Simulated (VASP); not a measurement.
Crystal: NbPb3.

```
CELL_PARAMETERS angstrom
4.76000 0.00000 0.00000
0.00000 4.76000 0.00000
0.00000 0.00000 4.76000
ATOMIC_POSITIONS crystal
Nb 0.00000 0.00000 0.00000
Pb 0.00000 0.50000 0.50000
Pb 0.50000 0.00000 0.50000
Pb 0.50000 0.50000 0.00000
```

```yaml
Program: VASP 6.6.1
Task: relaxation of volume and atoms at fixed shape
Functional: PBEsol
Potentials_or_basis: VASP PAW PBE potentials, release 64 (Nb_sv, Pb_d)
Cutoff: 500 eV
k_mesh: 4 × 4 × 4
Occupations: gaussian, width 0.05 eV
Spin: no spin polarisation
```

At the start: pressure -4.0 GPa; volume 26.96 Å³/atom.

Problem. Where does the relaxation end?

Solution. Over 3 steps the energy falls by 27.1 meV/atom and the volume is 25.00 Å³/atom (-7.3 %); space group Pm-3m (No. 221, to 0.1 Å) before and after.

The path:
| step | energy change (eV) | largest force (eV/Å) | pressure (GPa) | volume (Å³) |
| --- | --- | --- | --- | --- |
| 1 | 0.0000 | 0.0000 | -4.01 | 107.85 |
| 2 | -0.0958 | 0.0000 | 1.76 | 97.65 |
| 3 | -0.1082 | 0.0000 | -0.02 | 100.00 |

Final structure:
```
Nb Pb
1.0
     4.64162    0.00000    0.00000
     0.00000    4.64162    0.00000
     0.00000    0.00000    4.64162
Nb Pb
1 3
Cartesian
  0.0000 0.0000 0.0000
  0.0000 2.3208 2.3208
  2.3208 0.0000 2.3208
  2.3208 2.3208 0.0000
```

Caveat: the PAW data sets were made with another functional, which shifts forces and pressure a little.

Cost: the PBEsol cell relaxation behind this (4 atoms in its input) took 4.2 min of wall time on one MPI rank of Intel Xeon 8481C. Command: `mpirun -np 1 vasp_std > vasp.out`. The host was shared, so the time is rough.
